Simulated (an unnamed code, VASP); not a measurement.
# One calculation of Sn2Sb3Te, two programs

```xyz
6
Lattice="4.4579 0.1501 0.0211 -2.0967 3.8905 0.0150 0.0545 0.0756 10.7797" Properties=species:S:1:pos:R:3 pbc="T T T"
Sn    0.0121    2.5664    1.9091
Sn    2.2737    1.3439    8.8724
Sb    0.1914    2.8031    7.2345
Sb   -0.1130   -0.1877    5.3662
Sb    2.3551    1.5223    3.6163
Te    0.1394    0.2222    0.0229
```

Change from the starting cell: cell x1, atoms moved at random (sigma 0.1 Å) and cell strained at random (1.5 %), then relaxed without symmetry.

Alike in both runs: functional PBE; k mesh 6 × 6 × 2; occupations gaussian, width 0.2 eV; no spin polarisation.

The unnamed code relaxed the structure, and its values are those at the end. VASP's run is a single point on that final structure, the one shown.

|  | VASP | unnamed code |
| --- | --- | --- |
| version | VASP 6.6.1 | unnamed code |
| potentials or method | VASP PAW PBE potentials, release 64 (Sn_d, Sb, Te) | scalar-relativistic, plane waves, PAW |
| plane-wave cutoff (eV) | 520 | 420 |
| valence electrons in the cell | 49 | 89 |

|  | VASP | unnamed code | unnamed code less VASP |
| --- | --- | --- | --- |
| gap on the k mesh at the Fermi level (eV) | none | none | - |
| pressure (GPa) | 0.0 | 0.0 | +0.02 |
| rms of the force components (eV/Å) | 0.013 | 0.008 | -0.0050 |

A gap of «none» marks a metal or a gap that the smearing closes. VASP's potentials hold 49 valence electrons a cell and the unnamed code's 89, so a difference there can come from the potentials and not from the codes.

Spin-orbit coupling is off throughout.

How long it took:

|  | unnamed code | VASP |
| --- | --- | --- |
| wall time | 140 s | not given |
| run on | 4 threads | 1 core |
| processor | Intel Xeon Platinum 8259CL (Skylake/Cascade Lake) | virtual AMD Turin |
| launch command | `dft run input.yaml --threads 4 --pin off --max-ram 10240MiB --backend cpu --events-out ev --progress --plain --runs-dir out` | `mpirun -np 1 vasp_std > vasp.out` |

Each run was timed once on a host shared with other jobs, which can slow it. The unnamed code's time covers its whole relaxation, of 11 steps. The unnamed code was a development build. These times show the scale of the cost.
